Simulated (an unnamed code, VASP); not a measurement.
# One calculation of FeNi3, two programs

```
Fe Ni
1.0
    -1.74310    1.74310    3.49175
     1.74310   -1.74310    3.49175
     1.74310    1.74310   -3.49175
Fe Ni
1 3
Cartesian
  0.0000 0.0000 0.0000
  0.0000 0.0000 3.4918
  0.0000 1.7431 1.7459
  1.7431 0.0000 1.7459
```

Alike in both runs: task single point; functional PBEsol; k mesh 16 × 16 × 16; occupations gaussian, width 0.1 eV; no spin polarisation.

```csv
,VASP,unnamed code
version,VASP 6.6.1,unnamed code
potentials or method,"VASP PAW PBE potentials, release 64 (Fe, Ni)","scalar-relativistic, plane waves, PAW"
plane-wave cutoff (eV),520,420
valence electrons in the cell,38,70
```

|  | VASP | unnamed code | unnamed code less VASP |
| --- | --- | --- | --- |
| gap on the k mesh at the Fermi level (eV) | none | none | - |
| pressure (GPa) | -9.1 | -9.1 | -0.02 |
| traceless stress, the component that is largest in VASP (GPa) | -0.08 | -0.09 | -0.002 |

VASP's potentials were made for PBE, not for PBEsol. A gap of «none» marks a metal or a gap that the smearing closes. VASP's potentials hold 38 valence electrons a cell and the unnamed code's 70, so a difference there can come from the potentials and not from the codes.

How long it took:

- unnamed code: 30 s of wall time on 1 thread of an Arm Neoverse V2, started by `dft run input.yaml --threads 1 --pin off --max-ram 2560MiB --backend cpu --events-out ev --progress --plain --runs-dir out`.

Each run was timed once on a host shared with other jobs, which can slow it. A time includes anything else that the run computed. The unnamed code was a development build.
